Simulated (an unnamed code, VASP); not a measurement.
## Two plane-wave programs on SnPb2O3

```
Sn Pb O
1.0
     3.90251    0.00000    0.00000
     0.00000    3.90251    0.00000
     0.00000    0.00000   15.39672
Sn Pb O
2 4 6
Direct
  0.50000 0.00000 0.90866
  0.00000 0.50000 0.09134
  0.50000 0.00000 0.24199
  0.50000 0.00000 0.57532
  0.00000 0.50000 0.42468
  0.00000 0.50000 0.75801
  0.50000 0.50000 0.83333
  0.50000 0.50000 0.16667
  0.50000 0.50000 0.50000
  0.00000 0.00000 0.83333
  0.00000 0.00000 0.16667
  0.00000 0.00000 0.50000
```

Alike in both runs: task single point; functional PBE; k mesh 4 × 4 × 1; occupations gaussian, width 0.1 eV; no spin polarisation.

|  | VASP | unnamed code |
| --- | --- | --- |
| version | VASP 6.6.1 | unnamed code |
| potentials or method | VASP PAW PBE potentials, release 64 (Sn_d, Pb_d, O) | scalar-relativistic, plane waves, PAW |
| plane-wave cutoff (eV) | 520 | 420 |
| valence electrons in the cell | 120 | 120 |

VASP gave:

```
gap on the k mesh at the Fermi level (eV)                     : 1.06
least direct gap on the mesh (eV)                             : 1.65
pressure (GPa)                                                : 6.1
traceless stress, the component that is largest in VASP (GPa) : -0.79
rms of the force components (eV/Å)                            : 0.523
```

Task: What did the unnamed code give for the same quantities?

Result: gap on the k mesh at the Fermi level (eV): 1.05; least direct gap on the mesh (eV): 1.68; pressure (GPa): 6.0; traceless stress, the component that is largest in VASP (GPa): -0.79; rms of the force components (eV/Å): 0.509.

Atom by atom the forces differ by 0.024 eV/Å (rms over components).

Spin-orbit coupling is off throughout.

How long it took:

|  | VASP | unnamed code |
| --- | --- | --- |
| wall time | not given | 2.3 s |
| run on | 1 core | 1 thread |
| processor | virtual AMD Turin | AMD EPYC 9R45 (Zen 5) |
| launch command | `mpirun -np 1 vasp_std > vasp.out` | `dft run input.yaml --threads 1 --pin off --max-ram 2560MiB --backend cpu --events-out ev --progress --plain --runs-dir out` |

Each time is that of a single run on a host shared with other jobs, which can slow it. A time includes anything else that the run computed. The unnamed code was a development build.
